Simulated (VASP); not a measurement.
# TiC (P1) in VASP: a series of runs

Runs on TiC. Level: PBEsol. Tasks: single point.

Program: VASP 6.6.1. These are calculated values, not measurements. Logs are shortened: lines on timing, memory, paths and dates and some standing lists are left out, and cuts for length are marked.

## 1. The cell of the first run

The typed cell holds 2 atoms: a = 3.017 Å, b = 3.108 Å, c = 3.116 Å, α = 59.24°, β = 62.52°, γ = 58.31°.

## 2. Single point, PBEsol

INCAR reads:

```
  PREC = Accurate
  ENCUT = 600
  EDIFF = 1E-6
  ISMEAR = -1
  SIGMA = 0.1
  LREAL = False
  LASPH = True
  NELM = 120
  ALGO = Normal
  ISIF = 2
  LWAVE = False
  LCHARG = False
  GGA = PS
  NBANDS = 15
  GGA_COMPAT = False
```

KPOINTS reads:

```
Automatic mesh
0
Gamma
  6 6 6
```

POSCAR reads:

```
TiC
1.0
    0.0197968948      2.0634693759      2.2003904105
    2.2008995591      0.0252677462      2.1949195591
    2.2732585572      2.1303475393     -0.0470812686
Ti C
1 1
Direct
    0.0059900000      0.9922000000      0.9897800000
    0.5118700000      0.4943200000      0.5081400000
```

Potentials or basis: VASP PAW PBE potentials, release 64 (Ti_sv, C).

Launch:

```sh
$ cat potpaw_PBE.64/Ti_sv/POTCAR potpaw_PBE.64/C/POTCAR > POTCAR
$ mpirun -np 1 vasp_std > vasp.out
```

OUTCAR:

```text
PREC = Accurate
   ENCUT = 600
   EDIFF = 1E-6
   ISMEAR = -1
   LREAL = False
   LASPH = True
   NELM = 120
   ISIF = 2
   GGA = PS

 ion  position               nearest neighbor table
   1  0.006  0.992  0.990-   2 2.03   2 2.14   2 2.18   2 2.21   2 2.24   2 2.28
   2  0.512  0.494  0.508-   1 2.03   1 2.14   1 2.18   1 2.21   1 2.24   1 2.28

  LATTYP: Found a triclinic cell.
 ALAT       =     3.1158147814
 B/A-ratio  =     1.4300028896
 C/A-ratio  =     0.9681651338
 COS(alpha) =     0.0121038864
 COS(beta)  =     0.4614536425
 COS(gamma) =     0.7436985157

  Lattice vectors:

 A1 = (  -2.2732585572,  -2.1303475393,   0.0470812686)
 A2 = (  -4.4543612215,  -0.0921459096,   0.0525521200)
 A3 = (  -0.0197968948,  -2.0634693759,  -2.2003904105)

Analysis of symmetry for initial positions (statically):
=====================================================================
 Subroutine PRICEL returns:
 Original cell was already a primitive cell.

 Routine SETGRP: Setting up the symmetry group for a
 triclinic supercell.

 Subroutine GETGRP returns: Found  1 space group operations
 (whereof  1 operations were pure point group operations)
 out of a pool of  2 trial point group operations.

The static configuration has the point symmetry C_1 .

Analysis of symmetry for dynamics (positions and initial velocities):
=====================================================================
 Subroutine PRICEL returns:
 Original cell was already a primitive cell.

 Routine SETGRP: Setting up the symmetry group for a
 triclinic supercell.

 Subroutine GETGRP returns: Found  1 space group operations
 (whereof  1 operations were pure point group operations)
 out of a pool of  2 trial point group operations.

The dynamic configuration has the point symmetry C_1 .

 Subroutine INISYM returns: Found  1 space group operations
 (whereof  1 operations are pure point group operations),
 and found     1 'primitive' translations

----------------------------------------------------------------------------------------

                                     Primitive cell

  volume of cell :      20.6077

  direct lattice vectors                    reciprocal lattice vectors
     0.019796895  2.063469376  2.200390410    -0.226960457  0.247152417  0.224733605
     2.200899559  0.025267746  2.194919559     0.232182581 -0.242772867  0.225577188
     2.273258557  2.130347539 -0.047081269     0.217081585  0.232892930 -0.220354064

  length of vectors
     3.016623235  3.108419084  3.115814781     0.403857102  0.404638708  0.387194324

[... 91 lines left out ...]
   NELECT =      16.0000    total number of electrons
   NUPDOWN=      -1.0000    fix difference up-down
   EMIN   =  10.00;   EMAX   =-10.00  energy-range for DOS
   EFERMI =   0.00;   METHOD = LEGACY
   ISMEAR =    -1;   SIGMA  =   0.10  broadening in eV -4-tet -1-fermi 0-gaus
   EFERMI_NEDOS =   21; number of points for ismear=-14 and -15
   IALGO  =     38    algorithm
   IMIX   =      4    mixing-type and parameters
     AMIX     =   0.40;   BMIX     =  1.00
     AMIX_MAG =   1.60;   BMIX_MAG =  1.00
  volume/ion in A,a.u.               =      10.30        69.53
  Fermi-wavevector in a.u.,A,eV,Ry     =   1.504660  2.843395 30.803613  2.264002
  Thomas-Fermi vector in A             =   2.615611
   LORBIT       =      0    0 simple, 1 ext, 2 COOP (PROOUT), +10 PAW based schemes
   GGA     = PS    functional components
   LHFCALC =     F    Hartree Fock is set to
   AEXX    =    0.0000 exact exchange contribution
   IVDW    =     0    specifies the selected vdW correction
   LEPSILON=     F    determine dielectric tensor
   LRPA    =     F    only Hartree local field effects (RPA)
 non-spin polarized calculation
  energy-cutoff  :      600.00
  volume of cell :       20.61
 maximum number of plane-waves:       698
   NGX = 13   NGY = 13   NGZ = 13

 number of electron      16.0000000 magnetization

 Free energy of the ion-electron system (eV)
  ---------------------------------------------------
  ext. energy  EPLUGINS =         0.00000000
  ---------------------------------------------------
  free energy    TOTEN  =       -19.65245037 eV

  energy without entropy =      -19.64053855  energy(sigma->0) =      -19.64649446

 E-fermi :   9.1923     XC(G=0): -12.7758

 val. band max:        9.1747351018   @ k =   0.0000   0.5000   0.5000
 cond. band min:       9.2153972150   @ k =   0.0000   0.3333   0.3333
 fundamental gap:      0.0406621132
 Fermi energy:         9.1923183075

 k-point     1 :       0.0000    0.0000    0.0000
  band No.  band energies     occupation
      1     -47.2112      2.00000
      2     -23.3868      2.00000
      3     -23.3694      2.00000
      4     -23.2890      2.00000
      5      -3.1626      2.00000
      6       9.3541      0.33108
      7       9.5534      0.05263
      8      10.1662      0.00012
      9      10.3775      0.00001
     10      10.5402      0.00000
     11      10.9626      0.00000
     12      11.0496      0.00000
     13      11.5898      0.00000
     14      19.5137      0.00000
[... 401 lines left out ...]
      2     -23.8042      2.00000
      3     -23.4834      2.00000
      4     -23.4314      2.00000
      5       0.0698      2.00000
      6       4.0555      2.00000
      7       6.1635      2.00000
      8       6.7578      2.00000
      9      10.8515      0.00000
     10      12.3911      0.00000
     11      13.2708      0.00000
     12      15.4805      0.00000
     13      16.4998      0.00000
     14      19.2648      0.00000
     15      23.6069      0.00000

 [... further k-points ...]

------------------------ aborting loop because EDIFF is reached ----------------------------------------

  FORCE on cell =-STRESS in cart. coord.  units (eV):
  Direction    XX          YY          ZZ          XY          YZ          ZX
  --------------------------------------------------------------------------------------
  -------------------------------------------------------------------------------------
  Total       -2.0686186      1.3487246     -2.0406503     -0.9493322      0.3859979      0.5484355
  in kB     -160.8280013    104.8587120   -158.6535601    -73.8073215     30.0100133     42.6389823
  external PRESSURE =     -71.5409498 kB  Pullay stress =       0.0000000 kB

 VOLUME and BASIS-vectors are now :
 -----------------------------------------------------------------------------
  energy-cutoff  :      600.00
  volume of cell :       20.61
      direct lattice vectors                 reciprocal lattice vectors
     0.019796895  2.063469376  2.200390410    -0.226960457  0.247152417  0.224733605
     2.200899559  0.025267746  2.194919559     0.232182581 -0.242772867  0.225577188
     2.273258557  2.130347539 -0.047081269     0.217081585  0.232892930 -0.220354064

 POSITION                                       TOTAL-FORCE (eV/Angst)
 -----------------------------------------------------------------------------------
      4.43388      2.14601      2.14438         0.369301      0.671493      0.089460
      2.25322      2.15123      2.18738        -0.369301     -0.671493     -0.089460
 -----------------------------------------------------------------------------------
    total drift:                                0.000016      0.000003     -0.000053

  FREE ENERGIE OF THE ION-ELECTRON SYSTEM (eV)
  ---------------------------------------------------
  free  energy   TOTEN  =       -19.6524503688 eV

  energy  without entropy=      -19.6405385520  energy(sigma->0) =      -19.64649446
```

It took 40 s on 1 thread of Intel Xeon 8481C, shared host; peak memory 0.18 GiB.

What came out:

| Item | Value |
| --- | --- |
| Free energy | -19.6525 eV |
| Pressure | -7.2 GPa |
| Largest force | 0.772 eV/Å |
| Band gap on the k mesh | zero (bands 8 and 9 overlap by 1.56 eV) |

Forces on the atoms (eV/Å):
```
Ti   0.369  0.671  0.089
C   -0.369 -0.671 -0.089
```

Stress tensor (GPa, compression positive):
```
-16.08  -7.38   4.26
 -7.38  10.49   3.00
  4.26   3.00 -15.87
```

Caveat: the k points lie up to 0.42 Å⁻¹ apart, too coarse for converged energies and pressures of a metal; the PAW data sets were made with another functional, which shifts forces and pressure a little.

## 3. Single point, PBEsol

This run uses another cell than the first one, of 10.36 Å³/atom.

INCAR reads:

```
  ALGO = Normal
  EDIFF = 1E-6
  ENCUT = 600
  GGA = PS
  GGA_COMPAT = F
  ISIF = 2
  ISMEAR = -1
  LASPH = T
  LCHARG = F
  LREAL = F
  LWAVE = F
  NBANDS = 15
  NELM = 120
  PREC = Accurate
  SIGMA = 0.1
```

KPOINTS reads:

```
k-points
0
Gamma
  6 6 6
```

POSCAR reads:

```
TiC
1.0
    0.0198300000      2.0669200000      2.2040700000
    2.2045800000      0.0253100000      2.1985900000
    2.2770600000      2.1339100000     -0.0471600000
Ti C
1 1
Direct
    0.0015028315      0.9876959880      0.9941797239
    0.5118700000      0.4943200000      0.5081400000
```

Potentials or basis: VASP PAW PBE potentials, release 64 (Ti_sv, C).

Launch:

```sh
$ cat potpaw_PBE.64/Ti_sv/POTCAR potpaw_PBE.64/C/POTCAR > POTCAR
$ mpirun -np 1 vasp_std > vasp.out
```

Run time: 42 s. Hardware: 1 thread of Intel Xeon 8481C, shared host; peak memory 0.18 GiB.

Results (log left out):

* Free energy: -19.6445 eV
* Pressure: -8.2 GPa
* Largest force: 0.778 eV/Å
* Band gap on the k mesh: zero (bands 8 and 9 overlap by 1.46 eV)

Forces in eV/Å, atoms in the order of the input:
```
Ti   0.363  0.649  0.226
C   -0.363 -0.649 -0.226
```

Stress tensor (GPa, compression positive):
```
-16.98  -7.35   4.17
 -7.35   8.92   2.74
  4.17   2.74 -16.64
```

Levels at points of the mesh, in eV from the Fermi level:
```
           k point  band 4  band 5  band 6  band 7  band 8  band 9  band 10  band 11  band 12  band 13
(0.00, 0.00, 0.00)  -32.50  -12.33    0.18    0.32    0.93    1.12     1.30     1.81     1.95     2.40
(0.50, 0.00, 0.00)  -32.57   -8.77   -5.83   -3.15   -2.87    2.46     3.12     4.18     7.12     8.03
(0.00, 0.50, 0.00)  -32.56   -8.76   -5.82   -3.23   -2.82    2.69     2.98     4.14     7.42     7.57
(0.50, 0.50, 0.00)  -32.66  -10.09   -3.69   -1.75   -0.03    0.32     2.63     3.18     3.54     5.48
(0.00, 0.00, 0.50)  -32.53   -9.10   -5.86   -2.76   -2.57    2.57     2.85     3.82     7.16     8.09
(0.50, 0.00, 0.50)  -32.77   -9.96   -2.98   -1.83   -0.58   -0.15     2.65     3.40     3.42     6.01
(0.00, 0.50, 0.50)  -32.67  -10.09   -3.71   -1.71   -0.06    0.34     2.60     3.18     3.53     5.44
(0.50, 0.50, 0.50)  -32.55   -8.89   -5.84   -3.17   -2.68    2.64     2.93     4.06     7.57     7.90
```

Caveat: the k points lie up to 0.42 Å⁻¹ apart, too coarse for converged energies and pressures of a metal; the PAW data sets were made with another functional, which shifts forces and pressure a little.

## 4. Single point, PBEsol

This run uses another cell than the first one, of 10.36 Å³/atom.

INCAR reads:

```
SYSTEM = TiC
ALGO     = Normal         ! electronic algorithm
EDIFF    = 1E-6           ! SCF threshold, eV
ENCUT    = 600            ! plane-wave cutoff, eV
GGA      = PS             ! functional
GGA_COMPAT= .FALSE.      
ISIF     = 2              ! what is computed and relaxed
ISMEAR   = -1             ! smearing method
LASPH    = .TRUE.         ! aspherical terms in the spheres
LCHARG   = .TRUE.         ! write CHGCAR
LELF     = .TRUE.         ! ELF
LREAL    = .FALSE.        ! projectors in reciprocal space
LVHAR    = .TRUE.       
LWAVE    = .FALSE.        ! write WAVECAR
NBANDS   = 15             ! bands
NELM     = 120            ! most SCF steps
PREC     = Accurate       ! precision mode
SIGMA    = 0.1            ! smearing width, eV
```

KPOINTS reads:

```
k-points
0
G
  6 6 6
  0 0 0
```

POSCAR, as its differences from that of step 3:

```diff
@@ -8,3 +8,3 @@
 Direct
-    0.0015028315      0.9876959880      0.9941797239
+    0.0048682079      0.9910739970      0.9908799310
     0.5118700000      0.4943200000      0.5081400000
```

Launch:

```sh
$ cat potpaw_PBE.64/Ti_sv/POTCAR potpaw_PBE.64/C/POTCAR > POTCAR
$ mpirun -np 1 vasp_std > vasp.out
```

Run time: 46 s. Hardware: 1 thread of Intel Xeon (Emerald Rapids), shared host; peak memory 0.18 GiB.

It converged, with:

```
Free energy            : -19.6471 eV
Pressure               : -8.3 GPa
Largest force          : 0.760 eV/Å
Band gap on the k mesh : zero (bands 8 and 9 overlap by 1.53 eV)
```

Forces on the atoms (eV/Å):
```
Ti   0.363  0.656  0.122
C   -0.363 -0.656 -0.122
```

Stress tensor (GPa, compression positive):
```
-17.02  -7.33   4.22
 -7.33   8.93   2.92
  4.22   2.92 -16.79
```

Levels at points of the mesh, in eV from the Fermi level:
```csv
k point,band 4,band 5,band 6,band 7,band 8,band 9,band 10,band 11,band 12,band 13
"(0.00, 0.00, 0.00)",-32.50,-12.33,0.17,0.35,0.96,1.17,1.32,1.78,1.86,2.39
"(0.50, 0.00, 0.00)",-32.57,-8.77,-5.83,-3.15,-2.87,2.46,3.12,4.18,7.20,7.93
"(0.00, 0.50, 0.00)",-32.56,-8.76,-5.82,-3.23,-2.82,2.69,2.98,4.15,7.39,7.63
"(0.50, 0.50, 0.00)",-32.66,-10.09,-3.69,-1.75,-0.03,0.32,2.63,3.18,3.54,5.49
"(0.00, 0.00, 0.50)",-32.53,-9.09,-5.86,-2.77,-2.57,2.57,2.85,3.83,7.24,8.12
"(0.50, 0.00, 0.50)",-32.77,-9.96,-2.98,-1.81,-0.56,-0.18,2.65,3.40,3.42,6.01
"(0.00, 0.50, 0.50)",-32.67,-10.09,-3.71,-1.68,-0.03,0.31,2.59,3.18,3.53,5.44
"(0.50, 0.50, 0.50)",-32.55,-8.89,-5.84,-3.16,-2.67,2.65,2.94,4.06,7.53,7.92
```

Caveat: the k points lie up to 0.42 Å⁻¹ apart, too coarse for converged energies and pressures of a metal; the PAW data sets were made with another functional, which shifts forces and pressure a little.

[end of part 1 of 2]

The gap in the log of VASP goes by the Fermi energy; the results here count the filled bands.